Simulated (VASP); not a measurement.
# Ta2N (P-3m1) in VASP: further runs

Runs on Ta2N. Level: LDA. Tasks: single point.

Program: VASP 6.6.1. These are calculated values, not measurements. Logs are shortened: lines on timing, memory, paths and dates and some standing lists are left out, and cuts for length are marked.

## (1) The cell of the first run

It takes space group P-3m1 (No. 164, trigonal). The conventional cell has a = 3.061 Å, b = 3.061 Å, c = 4.916 Å, α = 90.00°, β = 90.00°, γ = 120.00°. Ta (site symmetry 3m) has 3 N at 2.16 Å and 12 Ta at 3.00 to 3.06 Å within 3.1 Å. N (site symmetry -3m) has 6 Ta at 2.16 Å within 2.9 Å.

## (2) Single point, LDA (13.30 Å³/atom)

Input file INCAR:

```
PREC = Accurate ; ENCUT = 700
EDIFF = 1E-6 ; ISMEAR = 0
SIGMA = 0.15 ; LREAL = False
LASPH = True ; NELM = 120
ALGO = Normal ; ISIF = 2
LWAVE = False ; LCHARG = False
NBANDS = 22 ; GGA_COMPAT = False
```

Input file KPOINTS:

```
regular mesh
0
Gamma
  18 18 10
```

Input file POSCAR:

```
Ta2N
1.0
    3.0614545827      0.0000000000      0.0000000000
   -1.5307272914      2.6512974411      0.0000000000
    0.0000000000      0.0000000000      4.9160837688
Ta N
2 1
Direct
    0.6666666667      0.3333333333      0.7466885012
    0.3333333333      0.6666666667      0.2533114988
    0.0000000000      0.0000000000      0.0000000000
```

Potentials or basis: VASP PAW LDA potentials, release 64 (Ta_sv_GW, N).

The run is started by

```bash
> cat potpaw_LDA.64/Ta_sv_GW/POTCAR potpaw_LDA.64/N/POTCAR > POTCAR
> mpirun -np 1 vasp_std > vasp.out
```

OUTCAR:

```text
PREC = Accurate
   ENCUT = 700
   EDIFF = 1E-6
   ISMEAR = 0
   LREAL = False
   LASPH = True
   NELM = 120
   ISIF = 2

 ion  position               nearest neighbor table
   1  0.667  0.333  0.747-   3 2.16   3 2.16   3 2.16   2 3.00   2 3.00   2 3.00   2 3.05   2 3.05
                             2 3.05
   2  0.333  0.667  0.253-   3 2.16   3 2.16   3 2.16   1 3.00   1 3.00   1 3.00   1 3.05   1 3.05
                             1 3.05
   3  0.000  0.000  0.000-   1 2.16   2 2.16   2 2.16   1 2.16   1 2.16   2 2.16

  LATTYP: Found a hexagonal cell.
 ALAT       =     3.0614545827
 C/A-ratio  =     1.6058000000

  Lattice vectors:

 A1 = (   3.0614545827,   0.0000000000,   0.0000000000)
 A2 = (  -1.5307272914,   2.6512974411,   0.0000000000)
 A3 = (   0.0000000000,   0.0000000000,   4.9160837688)

Analysis of symmetry for initial positions (statically):
=====================================================================
 Subroutine PRICEL returns:
 Original cell was already a primitive cell.

 Routine SETGRP: Setting up the symmetry group for a
 hexagonal supercell.

 Subroutine GETGRP returns: Found 12 space group operations
 (whereof 12 operations were pure point group operations)
 out of a pool of 24 trial point group operations.

The static configuration has the point symmetry D_3d.

Analysis of symmetry for dynamics (positions and initial velocities):
=====================================================================
 Subroutine PRICEL returns:
 Original cell was already a primitive cell.

 Routine SETGRP: Setting up the symmetry group for a
 hexagonal supercell.

 Subroutine GETGRP returns: Found 12 space group operations
 (whereof 12 operations were pure point group operations)
 out of a pool of 24 trial point group operations.

The dynamic configuration has the point symmetry D_3d.

 Subroutine INISYM returns: Found 12 space group operations
 (whereof 12 operations are pure point group operations),
 and found     1 'primitive' translations

----------------------------------------------------------------------------------------

                                     Primitive cell

  volume of cell :      39.9030

  direct lattice vectors                    reciprocal lattice vectors
     3.061454583  0.000000000  0.000000000     0.326642115  0.188586913  0.000000000
    -1.530727291  2.651297441  0.000000000     0.000000000  0.377173826  0.000000000
     0.000000000  0.000000000  4.916083769     0.000000000  0.000000000  0.203413946

  length of vectors
     3.061454583  3.061454583  4.916083769     0.377173826  0.377173826  0.203413946
[... 84 lines left out ...]
   LREAL  =      F    real-space projection
   EDIFFG = 0.1E-04   stopping-criterion for IOM
   NSW    =      0    number of steps for IOM
   IBRION =     -1    ionic relax: 0-MD 1-quasi-New 2-CG
   NFREE  =      0    steps in history (QN), initial steepest desc. (CG)
   ISIF   =      2    stress and relaxation
   ISYM   =      2    0-nonsym 1-usesym 2-fastsym
   POTIM  = 0.5000    time-step for ionic-motion
   TEBEG  =    0.0;   TEEND  =   0.0 temperature during run
   PSTRESS=    0.0 pullay stress
   NELECT =      31.0000    total number of electrons
   NUPDOWN=      -1.0000    fix difference up-down
   EMIN   =  10.00;   EMAX   =-10.00  energy-range for DOS
   EFERMI =   0.00;   METHOD = LEGACY
   ISMEAR =     0;   SIGMA  =   0.15  broadening in eV -4-tet -1-fermi 0-gaus
   EFERMI_NEDOS =   21; number of points for ismear=-14 and -15
   IALGO  =     38    algorithm
   IMIX   =      4    mixing-type and parameters
     AMIX     =   0.40;   BMIX     =  1.00
     AMIX_MAG =   1.60;   BMIX_MAG =  1.00
  volume/ion in A,a.u.               =      13.30        89.76
  Fermi-wavevector in a.u.,A,eV,Ry     =   1.504967  2.843975 30.816171  2.264925
  Thomas-Fermi vector in A             =   2.615877
   LORBIT       =      0    0 simple, 1 ext, 2 COOP (PROOUT), +10 PAW based schemes
   GGA     = CA    functional components
   LHFCALC =     F    Hartree Fock is set to
   AEXX    =    0.0000 exact exchange contribution
   IVDW    =     0    specifies the selected vdW correction
   LEPSILON=     F    determine dielectric tensor
   LRPA    =     F    only Hartree local field effects (RPA)
 non-spin polarized calculation
 Gauss-broadening in eV      SIGMA  =   0.15
  energy-cutoff  :      700.00
  volume of cell :       39.90
 maximum number of plane-waves:      1725
 NGX is ok and might be reduce to    28

 number of electron      30.9999998 magnetization

 Free energy of the ion-electron system (eV)
  ---------------------------------------------------
  ext. energy  EPLUGINS =         0.00000000
  ---------------------------------------------------
  free energy    TOTEN  =       -42.63258981 eV

  energy without entropy =      -42.61870653  energy(sigma->0) =      -42.62564817

 E-fermi :  11.8678     XC(G=0): -13.5954

 val. band max:       11.8669854189   @ k =  -0.0556   0.5000   0.3000
 cond. band min:      11.8678157702   @ k =   0.0556   0.0556   0.1000
 fundamental gap:      0.0008303513
 Fermi energy:        11.8677969414

 k-point     1 :       0.0000    0.0000    0.0000
  band No.  band energies     occupation
      1     -56.3309      2.00000
      2     -56.2518      2.00000
      3     -23.6041      2.00000
      4     -22.7786      2.00000
      5     -22.7786      2.00000
      6     -22.6603      2.00000
[... 589 lines left out ...]
     21      16.6414      0.00000
     22      16.8547      0.00000

 [... further k-points ...]

------------------------ aborting loop because EDIFF is reached ----------------------------------------

  FORCE on cell =-STRESS in cart. coord.  units (eV):
  Direction    XX          YY          ZZ          XY          YZ          ZX
  --------------------------------------------------------------------------------------
  -------------------------------------------------------------------------------------
  Total       -1.2773339     -1.2773339     -2.6854787      0.0000000      0.0000000      0.0000000
  in kB      -51.2872577    -51.2872577   -107.8268077      0.0000000      0.0000000      0.0000000
  external PRESSURE =     -70.1337744 kB  Pullay stress =       0.0000000 kB

 VOLUME and BASIS-vectors are now :
 -----------------------------------------------------------------------------
  energy-cutoff  :      700.00
  volume of cell :       39.90
      direct lattice vectors                 reciprocal lattice vectors
     3.061454583  0.000000000  0.000000000     0.326642115  0.188586913  0.000000000
    -1.530727291  2.651297441  0.000000000     0.000000000  0.377173826  0.000000000
     0.000000000  0.000000000  4.916083769     0.000000000  0.000000000  0.203413946

 POSITION                                       TOTAL-FORCE (eV/Angst)
 -----------------------------------------------------------------------------------
      1.53073      0.88377      3.67078         0.000000     -0.000000     -0.062271
     -0.00000      1.76753      1.24530        -0.000000      0.000000      0.062271
      0.00000      0.00000      0.00000         0.000000      0.000000      0.000000
 -----------------------------------------------------------------------------------
    total drift:                               -0.000000      0.000000      0.000000

  FREE ENERGIE OF THE ION-ELECTRON SYSTEM (eV)
  ---------------------------------------------------
  free  energy   TOTEN  =       -42.6325898145 eV

  energy  without entropy=      -42.6187065293  energy(sigma->0) =      -42.62564817
```

Wall time 2.9 min (1 thread of Intel Xeon 6975P-C (Granite Rapids), shared host); peak memory 0.5 GiB.

Results:

- Free energy: -42.6326 eV
- Pressure: -7.0 GPa
- Largest force: 0.062 eV/Å
- Band gap on the k mesh: zero (an odd number of electrons rules out a gap without spin polarisation)

Forces in eV/Å, atoms in the order of the input:
```
Ta   0.000  0.000 -0.062
Ta   0.000  0.000  0.062
N    0.000  0.000  0.000
```

Stress tensor (GPa, compression positive):
```
 -5.13   0.00   0.00
  0.00  -5.13   0.00
  0.00   0.00 -10.78
```

Levels at points of the mesh, in eV from the Fermi level:
```tsv
k point	band 13	band 14	band 15	band 16	band 17	band 18
(0.00, 0.00, 0.00)	-4.80	-0.92	-0.26	-0.26	0.34	0.45
(0.50, 0.00, 0.00)	-4.62	-2.45	-1.21	1.53	2.18	3.92
(0.00, 0.00, 0.50)	-2.99	-2.67	-1.05	-1.05	1.71	2.24
(0.50, 0.00, 0.50)	-3.43	-1.99	-1.98	-0.29	0.89	3.55
```

Caveat: the stress differs along the axes, from -11 to -5 GPa; spin-orbit coupling is left out, which moves the levels of the heavy elements.

## (3) Single point, LDA (13.30 Å³/atom)

Input file INCAR:

```
ALGO = Normal
EDIFF = 1E-6
ENCUT = 700
GGA = CA
GGA_COMPAT = F
ISIF = 2
ISMEAR = 0
LASPH = T
LCHARG = F
LREAL = F
LWAVE = F
NBANDS = 22
NELM = 120
PREC = Accurate
SIGMA = 0.15
```

Input file KPOINTS:

```
k-points
0
Gamma
  18 18 10
```

Input file POSCAR:

```
Ta2N
1.0
    3.0888235714      0.0000000000      0.0000000000
   -1.5444117857      2.6749996806      0.0000000000
    0.0000000000      0.0000000000      4.8293503278
Ta N
2 1
Direct
    0.6666666667      0.3333333333      0.7466885012
    0.3333333333      0.6666666667      0.2533114988
    0.0000000000      0.0000000000      0.0000000000
```

Potentials or basis: VASP PAW LDA potentials, release 64 (Ta_sv_GW, N).

The run is started by

```bash
> cat potpaw_LDA.64/Ta_sv_GW/POTCAR potpaw_LDA.64/N/POTCAR > POTCAR
> mpirun -np 1 vasp_std > vasp.out
```

OUTCAR:

```text
EDIFF = 1E-6
   ENCUT = 700
   GGA = CA
   ISIF = 2
   ISMEAR = 0
   LASPH = T
   LREAL = F
   NELM = 120
   PREC = Accurate

 ion  position               nearest neighbor table
   1  0.667  0.333  0.747-   3 2.16   3 2.16   3 2.16   2 2.98   2 2.98   2 2.98   2 3.03   2 3.03
                             2 3.03
   2  0.333  0.667  0.253-   3 2.16   3 2.16   3 2.16   1 2.98   1 2.98   1 2.98   1 3.03   1 3.03
                             1 3.03
   3  0.000  0.000  0.000-   1 2.16   2 2.16   2 2.16   1 2.16   1 2.16   2 2.16

  LATTYP: Found a hexagonal cell.
[... 796 lines left out ...]

  FORCE on cell =-STRESS in cart. coord.  units (eV):
  Direction    XX          YY          ZZ          XY          YZ          ZX
  --------------------------------------------------------------------------------------
  -------------------------------------------------------------------------------------
  Total       -1.7321041     -1.7321041     -1.7939401      0.0000000      0.0000000      0.0000000
  in kB      -69.5470993    -69.5470993    -72.0299249      0.0000000      0.0000000      0.0000000
  external PRESSURE =     -70.3747078 kB  Pullay stress =       0.0000000 kB

 VOLUME and BASIS-vectors are now :
 -----------------------------------------------------------------------------
  energy-cutoff  :      700.00
  volume of cell :       39.90
      direct lattice vectors                 reciprocal lattice vectors
     3.088823571  0.000000000  0.000000000     0.323747853  0.186915910  0.000000000
    -1.544411786  2.674999681  0.000000000     0.000000000  0.373831820  0.000000000
     0.000000000  0.000000000  4.829350328     0.000000000  0.000000000  0.207067190

 POSITION                                       TOTAL-FORCE (eV/Angst)
 -----------------------------------------------------------------------------------
      1.54441      0.89167      3.60602         0.000000     -0.000000      0.130063
     -0.00000      1.78333      1.22333         0.000000      0.000000     -0.130063
      0.00000      0.00000      0.00000        -0.000000      0.000000     -0.000000
 -----------------------------------------------------------------------------------
    total drift:                               -0.000000      0.000000      0.000000

  FREE ENERGIE OF THE ION-ELECTRON SYSTEM (eV)
  ---------------------------------------------------
  free  energy   TOTEN  =       -42.6457856687 eV

  energy  without entropy=      -42.6321162952  energy(sigma->0) =      -42.63895098
```

stdout:

```text
POSCAR found type information on POSCAR TaN
 POSCAR found :  2 types and       3 ions
 scaLAPACK will be used
 LDA part: xc-table for (Slater(with rela. corr.)+CA(PZ))
 , standard interpolation
 POSCAR, INCAR and KPOINTS ok, starting setup
 FFT: planning ... GRIDC
 FFT: planning ... GRID_SOFT
 FFT: planning ... GRID
 WAVECAR not read
 entering main loop
```

It took 6.7 min on 1 thread of Intel Xeon Platinum 8375C at 2.90GHz (Ice Lake), shared host; peak memory 0.5 GiB.

Results:

| Item | Value |
| --- | --- |
| Free energy | -42.6458 eV |
| Pressure | -7.0 GPa |
| Largest force | 0.130 eV/Å |
| Band gap on the k mesh | zero (an odd number of electrons rules out a gap without spin polarisation) |

Forces in eV/Å, atoms in the order of the input:
```
Ta   0.000  0.000  0.130
Ta   0.000  0.000 -0.130
N    0.000  0.000  0.000
```

Stress tensor (GPa, compression positive):
```
-6.95  0.00  0.00
 0.00 -6.95  0.00
 0.00  0.00 -7.20
```

Levels at points of the mesh, in eV from the Fermi level:
```
           k point  band 12  band 13  band 14  band 15  band 16  band 17  band 18  band 19
(0.00, 0.00, 0.00)    -6.18    -4.74    -0.67    -0.26    -0.26     0.26     0.26     0.37
(0.50, 0.00, 0.00)    -6.46    -4.61    -2.52    -1.26     1.86     1.96     3.78     4.07
(0.00, 0.00, 0.50)    -6.36    -2.80    -2.56    -1.17    -1.17     1.85     2.14     2.31
(0.50, 0.00, 0.50)    -6.18    -3.33    -2.03    -2.02    -0.16     0.79     3.33     3.58
```

Caveat: the cell stands under tension; spin-orbit coupling is left out, which moves the levels of the heavy elements.
